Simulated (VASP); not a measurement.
GaAs, 4 atoms in the cell. It takes space group F-43m (No. 216, cubic). Conventional cell: a = 5.746 Å, b = 5.746 Å, c = 5.746 Å, α = 90.00°, β = 90.00°, γ = 90.00°. Within 3.3 Å of Ga (site symmetry -43m) lie 4 As at 2.49 Å. Within 3.3 Å of As (site symmetry -43m) lie 4 Ga at 2.49 Å. 

| Quantity | Value |
| --- | --- |
| Program | VASP 6.6.1 |
| Task | single point |
| Functional | PBE |
| Potentials or basis | VASP PAW PBE potentials, release 64 (Ga_d, As) |
| Cutoff | 500 eV |
| k mesh | 10 × 6 × 10 |
| Occupations | gaussian, width 0.01 eV |
| Spin | no spin polarisation |
| Dipole correction | no |
| Further INCAR settings | ALGO = Normal; EDIFF = 1e-06; NBANDS = 26 |

Potentials or basis: VASP PAW PBE potentials, release 64 (Ga_d, As).

The run is started by

```sh
$ cat potpaw_PBE.64/Ga_d/POTCAR potpaw_PBE.64/As/POTCAR > POTCAR
$ mpirun -np 1 vasp_std > vasp.out
```

Hardware: 1 thread of Oxide Virtual Turin-like Processor, with other jobs on the host.

How long does it take, and how much memory?

Wall time 2.6 min on 1 thread of Oxide Virtual Turin-like Processor, on a shared host, peak memory 0.36 GiB. Counts: scf iterations 12, k points 144.
